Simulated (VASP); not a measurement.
A run of VASP 6.6.1:

File INCAR:

```
SYSTEM = TaSb
PREC = Accurate
ENCUT = 500
EDIFF = 1E-6
ISMEAR = 0
SIGMA = 0.1
LREAL = .False.
LASPH = .True.
NELM = 120
ALGO = Normal
ISIF = 2
LWAVE = .False.
LCHARG = .False.
GGA = PE
NBANDS = 15
GGA_COMPAT = .False.
```

The input KPOINTS:

```
Automatic mesh
0
Gamma
  6 6 4
  0 0 0
```

POSCAR

```
TaSb
1.0
    3.4136181230      0.0000000000      0.0000000000
    0.0000000000      3.4136181230      0.0000000000
    0.0000000000      0.0000000000      6.8272362460
Ta Sb
1 1
Direct
    0.0000000000      0.0000000000      0.5000000000
    0.0000000000      0.0000000000      0.0000000000
```

Potentials or basis: VASP PAW PBE potentials, release 64 (Ta_pv, Sb).

Command:

```bash
$ cat potpaw_PBE.64/Ta_pv/POTCAR potpaw_PBE.64/Sb/POTCAR > POTCAR
$ mpirun -np 1 vasp_std > vasp.out
```

Hardware: 1 thread of Intel Xeon 8481C, on a shared host.

Task: How long does it take, and how much memory?

Result: Wall time 30 s on 1 thread of Intel Xeon 8481C, on a shared host, peak memory 0.2 GiB. Counts: scf iterations 13, k points 30.
